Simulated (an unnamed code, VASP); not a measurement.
**Two plane-wave programs on Co**

File INCAR:

```
SYSTEM = Co
  PREC = Accurate
  ENCUT = 520
  EDIFF = 1E-7
  ISMEAR = -1
  SIGMA = 0.05
  LREAL = .FALSE.
  LASPH = .TRUE.
  NELM = 150
  ALGO = Normal
  ISIF = 2
  LWAVE = .FALSE.
  LCHARG = .FALSE.
  ISPIN = 2
  MAGMOM = 1.655 1.655
  LORBIT = 11
  LMAXMIX = 4
  NBANDS = 20
```

Contents of KPOINTS:

```
regular mesh
0
G
  13 13 13
  0 0 0
```

POSCAR

```
Co
1.0
    2.7004234380      0.0000000000      0.0000000000
    0.0000000000      2.7004234380      0.0000000000
    0.0000000000      0.0000000000      2.7004234380
Co
2
Direct
    0.0000000000      0.0000000000      0.0000000000
    0.5000000000      0.5000000000      0.5000000000
```

Input for the unnamed code:

```yaml
crystal:
  lattice:
    - [2.700423438, 0.0, 0.0]
    - [0.0, 2.700423438, 0.0]
    - [0.0, 0.0, 2.700423438]
  atoms:
    - { symbol: Co, position: [0.0, 0.0, 0.0], spin: 1.655 }
    - { symbol: Co, position: [0.5, 0.5, 0.5], spin: 1.655 }
hamiltonian:
  xc: lda
  pseudopotentials:
    kind: paw
    paw:
      Co: "pseudopotentials/Co.paw"
basis:
  ecutwfc: 420
  fft_grid_basis: typed
kpoints:
  mp_grid: { grid: [13, 13, 13], shift: [0, 0, 0] }
magnetization:
  spin_polarized: true
scf:
  occupations: { method: fermi_dirac, width: 0.05 }
  lower_state_search: "off"
output:
  stress: true
  write_density: true
  write_potential: true
  elf: true
  volumetric_format: npy
```

Alike in both runs: task single point; functional LDA; k mesh 13 × 13 × 13; occupations fermi-dirac, width 0.05 eV; collinear spin.

|  | VASP | unnamed code |
| --- | --- | --- |
| version | VASP 6.6.1 | unnamed code |
| potentials or method | VASP PAW LDA potentials, release 64 (Co), cutoff 520 eV | plane waves (420 eV) with PAW, scalar-relativistic |
| valence electrons in the cell | 18 | 34 |

```csv
,VASP,unnamed code,unnamed code less VASP
pressure (GPa),9.0,10.2,+1.23
net moment per atom (μB),1.61,1.62,+0.014
size of the moment on the site where the two differ most (μB),1.60,1.65,+0.054
```

LDA's correlation is that of Perdew and Zunger in VASP and of Perdew and Wang (1992) in the unnamed code. Site moments also hang on the region over which each program counts them. VASP's potentials hold 18 valence electrons a cell and the unnamed code's 34, so a difference there can come from the potentials and not from the codes.
